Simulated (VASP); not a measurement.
# Ti (Fmmm) in VASP: notebook

The runs below take Ti through single point, with PBE.

All numbers are computed with VASP 6.6.1; they aren't measurements. Logs are shortened: lines on timing, memory, paths and dates and some standing lists are left out, and cuts for length are marked.

### Step 1. The cell of the first run

It takes space group Fmmm (No. 69, orthorhombic). The conventional cell has a = 3.920 Å, b = 4.016 Å, c = 4.112 Å, α = 90.00°, β = 90.00°, γ = 90.00°. Ti (site symmetry mmm) has 12 Ti at 2.81 to 2.87 Å within 3.7 Å.

### Step 2. Single point, PBE (normal strain along x -0.0467, normal strain along y -0.0233)

Input file INCAR:

```
ALGO = Fast
EDIFF = 1E-6
ENCUT = 520
GGA = PE
ISIF = 2
ISMEAR = 0
LASPH = True
LCHARG = True
LELF = True
LREAL = False
LVHAR = True
LWAVE = False
NBANDS = 12
NELM = 80
PREC = Accurate
SIGMA = 0.15
```

Input file KPOINTS:

```
k-points
0
Gamma
  18 18 18
```

Input file POSCAR:

```
Ti
1.0
    0.0000000000      2.0079569494      2.0558584513
    1.9598498616      0.0000000000      2.0558584513
    1.9598498616      2.0079569494      0.0000000000
Ti
1
Direct
    0.0000000000      0.0000000000      0.0000000000
```

Potentials or basis: VASP PAW PBE potentials, release 64 (Ti_sv).

Run with:

```sh
$ cat potpaw_PBE.64/Ti_sv/POTCAR > POTCAR
$ mpirun -np 1 vasp_std > vasp.out
```

OUTCAR:

```text
EDIFF = 1E-6
   ENCUT = 520
   GGA = PE
   ISIF = 2
   ISMEAR = 0
   LASPH = True
   LREAL = False
   NELM = 80
   PREC = Accurate

 ion  position               nearest neighbor table
   1  0.000  0.000  0.000-

  LATTYP: Found a face centered orthorhombic cell.
 ALAT       =     3.9196997232
 B/A-ratio  =     1.0245463128
 C/A-ratio  =     1.0489877269

  Lattice vectors:

 A1 = (   0.0000000000,   2.0079569494,   2.0558584513)
 A2 = (   1.9598498616,   0.0000000000,   2.0558584513)
 A3 = (   1.9598498616,   2.0079569494,   0.0000000000)

Analysis of symmetry for initial positions (statically):
=====================================================================
 Subroutine PRICEL returns:
 Original cell was already a primitive cell.

 Routine SETGRP: Setting up the symmetry group for a
 face centered orthorhombic supercell.

 Subroutine GETGRP returns: Found  8 space group operations
 (whereof  8 operations were pure point group operations)
 out of a pool of  8 trial point group operations.

The static configuration has the point symmetry D_2h.

Analysis of symmetry for dynamics (positions and initial velocities):
=====================================================================
 Subroutine PRICEL returns:
 Original cell was already a primitive cell.

 Routine SETGRP: Setting up the symmetry group for a
 face centered orthorhombic supercell.

 Subroutine GETGRP returns: Found  8 space group operations
 (whereof  8 operations were pure point group operations)
 out of a pool of  8 trial point group operations.

The dynamic configuration has the point symmetry D_2h.

 Subroutine INISYM returns: Found  8 space group operations
 (whereof  8 operations are pure point group operations),
 and found     1 'primitive' translations

----------------------------------------------------------------------------------------

                                     Primitive cell

  volume of cell :      16.1808

  direct lattice vectors                    reciprocal lattice vectors
     0.000000000  2.007956949  2.055858451    -0.255121583  0.249009323  0.243207405
     1.959849862  0.000000000  2.055858451     0.255121583 -0.249009323  0.243207405
     1.959849862  2.007956949  0.000000000     0.255121583  0.249009323 -0.243207405

  length of vectors
     2.873751047  2.840346009  2.805869311     0.431558232  0.431558232  0.431558232

  position of ions in fractional coordinates (direct lattice)
     0.000000000  0.000000000  0.000000000

  ion indices of the primitive-cell ions
[... 77 lines left out ...]
   NSW    =      0    number of steps for IOM
   IBRION =     -1    ionic relax: 0-MD 1-quasi-New 2-CG
   NFREE  =      0    steps in history (QN), initial steepest desc. (CG)
   ISIF   =      2    stress and relaxation
   ISYM   =      2    0-nonsym 1-usesym 2-fastsym
   POTIM  = 0.5000    time-step for ionic-motion
   TEBEG  =    0.0;   TEEND  =   0.0 temperature during run
   PSTRESS=    0.0 pullay stress
   NELECT =      12.0000    total number of electrons
   NUPDOWN=      -1.0000    fix difference up-down
   EMIN   =  10.00;   EMAX   =-10.00  energy-range for DOS
   EFERMI =   0.00;   METHOD = LEGACY
   ISMEAR =     0;   SIGMA  =   0.15  broadening in eV -4-tet -1-fermi 0-gaus
   EFERMI_NEDOS =   21; number of points for ismear=-14 and -15
   IALGO  =     68    algorithm
   IMIX   =      4    mixing-type and parameters
     AMIX     =   0.40;   BMIX     =  1.00
     AMIX_MAG =   1.60;   BMIX_MAG =  1.00
  volume/ion in A,a.u.               =      16.18       109.19
  Fermi-wavevector in a.u.,A,eV,Ry     =   1.481842  2.800275 29.876414  2.195854
  Thomas-Fermi vector in A             =   2.595702
   LORBIT       =      0    0 simple, 1 ext, 2 COOP (PROOUT), +10 PAW based schemes
   GGA     = PE    functional components
   LHFCALC =     F    Hartree Fock is set to
   AEXX    =    0.0000 exact exchange contribution
   IVDW    =     0    specifies the selected vdW correction
   LEPSILON=     F    determine dielectric tensor
   LRPA    =     F    only Hartree local field effects (RPA)
 non-spin polarized calculation
 RMM-DIIS sequential band-by-band and
 Gauss-broadening in eV      SIGMA  =   0.15
  energy-cutoff  :      520.00
  volume of cell :       16.18
 maximum number of plane-waves:       448
 NGX is ok and might be reduce to    24

 number of electron      12.0000000 magnetization

 Free energy of the ion-electron system (eV)
  ---------------------------------------------------
  ext. energy  EPLUGINS =         0.00000000
  ---------------------------------------------------
  free energy    TOTEN  =        -7.75602915 eV

  energy without entropy =       -7.73736288  energy(sigma->0) =       -7.74669601

 E-fermi :   8.9928     XC(G=0): -11.8355

 val. band max:        8.9923154533   @ k =   0.3333  -0.1667   0.1667
 cond. band min:       8.9934094066   @ k =   0.3333  -0.3333   0.2222
 fundamental gap:      0.0010939532
 Fermi energy:         8.9928057516

 k-point     1 :       0.0000    0.0000    0.0000
  band No.  band energies     occupation
      1     -47.5968      2.00000
      2     -23.3691      2.00000
      3     -23.3635      2.00000
      4     -23.3602      2.00000
      5       2.7363      2.00000
      6       9.7162      0.00000
      7       9.9267      0.00000
      8      10.1200      0.00000
      9      11.4924      0.00000
     10      11.9029      0.00000
     11      24.6649      0.00000
     12      28.8436      0.00000
[... 331 lines left out ...]
 k-point    24 :      -0.2222    0.0556    0.0000
  band No.  band energies     occupation
      1     -47.5163      2.00000
      2     -23.7810      2.00000
      3     -23.4512      2.00000
      4     -23.3934      2.00000
      5       4.6101      2.00000
      6       9.0344      0.69524
      7      10.0099      0.00000
      8      10.4305      0.00000
      9      11.5509      0.00000
     10      11.9632      0.00000
     11      22.9589      0.00000
     12      25.4083      0.00000

 [... further k-points ...]
[... 5 lines left out ...]
  --------------------------------------------------------------------------------------
  -------------------------------------------------------------------------------------
  Total        0.9261148      0.8392511      0.7559529      0.0000000      0.0000000      0.0000000
  in kB       91.7011963     83.1002035     74.8522631      0.0000000      0.0000000      0.0000000
  external PRESSURE =      83.2178876 kB  Pullay stress =       0.0000000 kB

 VOLUME and BASIS-vectors are now :
 -----------------------------------------------------------------------------
  energy-cutoff  :      520.00
  volume of cell :       16.18
      direct lattice vectors                 reciprocal lattice vectors
     0.000000000  2.007956949  2.055858451    -0.255121583  0.249009323  0.243207405
     1.959849862  0.000000000  2.055858451     0.255121583 -0.249009323  0.243207405
     1.959849862  2.007956949  0.000000000     0.255121583  0.249009323 -0.243207405

 POSITION                                       TOTAL-FORCE (eV/Angst)
 -----------------------------------------------------------------------------------
      0.00000      0.00000      0.00000         0.000000      0.000000      0.000000
 -----------------------------------------------------------------------------------
    total drift:                                0.000000      0.000000     -0.000000

  FREE ENERGIE OF THE ION-ELECTRON SYSTEM (eV)
  ---------------------------------------------------
  free  energy   TOTEN  =        -7.7560291505 eV

  energy  without entropy=       -7.7373628760  energy(sigma->0) =       -7.74669601
```

OSZICAR:

```text
N       E                     dE             d eps       ncg     rms          rms(c)
DAV:   1     0.869002325368E+02    0.86900E+02   -0.65841E+03 20828   0.122E+03
DAV:   2    -0.439204612875E+01   -0.91292E+02   -0.88771E+02 21080   0.298E+02
DAV:   3    -0.856110625708E+01   -0.41691E+01   -0.41258E+01 28616   0.651E+01
[... 12 lines left out ...]
RMM:  16    -0.775602094257E+01   -0.91361E-05   -0.80900E-05 28344   0.507E-02    0.137E-03
RMM:  17    -0.775602471215E+01   -0.37696E-05   -0.34888E-05 25665   0.351E-02    0.140E-03
RMM:  18    -0.775602688292E+01   -0.21708E-05   -0.25628E-05 24393   0.276E-02    0.614E-03
RMM:  19    -0.775602851066E+01   -0.16277E-05   -0.13391E-05 21876   0.173E-02    0.525E-04
RMM:  20    -0.775602915053E+01   -0.63987E-06   -0.66603E-06 19560   0.111E-02
   1 F= -.77560292E+01 E0= -.77466960E+01  d E =-.186663E-01
```

It took 2.3 min on 1 thread of Intel Xeon Platinum 8488C (Sapphire Rapids), shared host; peak memory 0.27 GiB.

What came out:

```yaml
Free_energy: -7.7560 eV
Pressure: 8.3 GPa
Band_gap_on_the_k_mesh: zero (bands 6 and 7 overlap by 1.35 eV)
```

Caveat: the cell differs from its parent crystal (normal strain along x -0.0467, normal strain along y -0.0233); the cell stands under pressure.

### Step 3. Single point, PBE (normal strain along x -0.0233, normal strain along y +0.0233)

Input file INCAR:

```
SYSTEM = Ti
PREC = Accurate
ENCUT = 520
EDIFF = 1E-7
ISMEAR = 0
SIGMA = 0.15
LREAL = .FALSE.
LASPH = .TRUE.
NELM = 60
ALGO = Fast
ISIF = 2
LWAVE = .FALSE.
LCHARG = .TRUE.
GGA = PE
LELF = .TRUE.
LVHAR = .TRUE.
NBANDS = 12
```

Input file KPOINTS:

```
regular mesh
0
G
  18 18 18
  0 0 0
```

Input file POSCAR:

```
Ti
1.0
    0.0000000000      2.1037599532      2.0558584513
    2.0079569494      0.0000000000      2.0558584513
    2.0079569494      2.1037599532      0.0000000000
Ti
1
Direct
    0.0000000000      0.0000000000      0.0000000000
```

Potentials or basis: VASP PAW PBE potentials, release 64 (Ti_sv).

Run with:

```sh
$ cat potpaw_PBE.64/Ti_sv/POTCAR > POTCAR
$ mpirun -np 1 vasp_std > vasp.out
```

It took 3.3 min on 1 thread of Intel Xeon Platinum 8488C (Sapphire Rapids), shared host; peak memory 0.28 GiB.

Results (log left out):

```yaml
Free_energy: -7.7855 eV
Pressure: -0.2 GPa
Band_gap_on_the_k_mesh: zero (bands 6 and 7 overlap by 1.28 eV)
```

Stress tensor (GPa, compression positive):
```
 0.60  0.00  0.00
 0.00 -1.00  0.00
 0.00  0.00 -0.21
```

Levels at points of the mesh, in eV from the Fermi level:
```tsv
k point	band 2	band 3	band 4	band 5	band 6	band 7	band 8	band 9	band 10	band 11
(0.00, 0.00, 0.00)	-32.57	-32.56	-32.56	-6.09	0.70	0.89	1.06	2.32	2.68	15.28
(0.50, 0.00, 0.00)	-33.23	-32.67	-32.63	-2.58	0.59	0.64	0.95	3.50	3.65	8.17
(0.50, 0.50, 0.00)	-33.19	-32.83	-32.77	-2.57	-1.68	2.84	3.55	3.71	3.98	11.02
(0.50, 0.00, 0.50)	-33.19	-32.79	-32.76	-2.58	-1.65	2.43	3.58	3.77	3.90	10.13
(0.00, 0.50, 0.50)	-33.19	-32.84	-32.81	-2.55	-1.75	3.29	3.56	3.78	3.93	11.32
```

Caveat: the cell differs from its parent crystal (normal strain along x -0.0233, normal strain along y +0.0233).
